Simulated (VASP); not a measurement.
Wanted: the native input for a VASP 6.6.1 run.

```
Task                   : single point
Functional             : PBEsol
Dispersion             : D4
Potentials or basis    : VASP PAW PBE potentials, release 64 (S, Mo_sv, Se)
Cutoff                 : 400 eV
k mesh                 : 12 × 12 × 1
Occupations            : gaussian, width 0.04 eV
Spin                   : no spin polarisation
Dipole correction      : yes
Further INCAR settings : ALGO = Normal; EDIFF = 1e-06; NBANDS = 20; NELMDL = -8
```

The structure of MoSeS (v_n3.pb) lies in POSCAR:

```
MoSeS
1.0
    3.1854210977      0.0000000000      0.0000000000
   -1.5927105489      2.7586555924      0.0000000000
    0.0000000000      0.0000000000     25.1626816510
S Mo Se
1 1 1
Direct
    0.3333333333      0.6666666667      0.5819348644
    1.0000000000      0.0000000000      0.6440470011
    0.3333333333      0.6666666667      0.7118597918
```

These files were run (other wordings do the same):

INCAR

```
SYSTEM = MoSeS
PREC = Accurate
ENCUT = 400
EDIFF = 1E-6
ISMEAR = 0
SIGMA = 0.04
LREAL = .FALSE.
LASPH = .TRUE.
NELM = 120
ALGO = Normal
ISIF = 2
LWAVE = .FALSE.
LCHARG = .FALSE.
LDIPOL = .TRUE.
IDIPOL = 3
DIPOL = 0.5 0.5 0.646
GGA = PS
IVDW = 13
NBANDS = 20
GGA_COMPAT = .FALSE.
NELMDL = -8
```

KPOINTS

```
Automatic mesh
0
G
  12 12 1
  0 0 0
```

Potentials or basis: VASP PAW PBE potentials, release 64 (S, Mo_sv, Se).

Launch:

```bash
$ cat potpaw_PBE.64/S/POTCAR potpaw_PBE.64/Mo_sv/POTCAR potpaw_PBE.64/Se/POTCAR > POTCAR
$ mpirun -np 1 vasp_std > vasp.out
```

Results of the run:

The largest force is 0.581 eV/Å and the band gap on the k mesh is 1.67 eV, indirect (least direct gap 1.79 eV). The dispersion energy per atom is -0.180 eV.

Caveat: the PAW data sets were made with another functional, which shifts forces and pressure a little.

Run time: 57 s on 1 thread of Intel(R) Xeon(R) Platinum 8488C (Sapphire Rapids), on a shared host, peak memory 0.3 GiB.
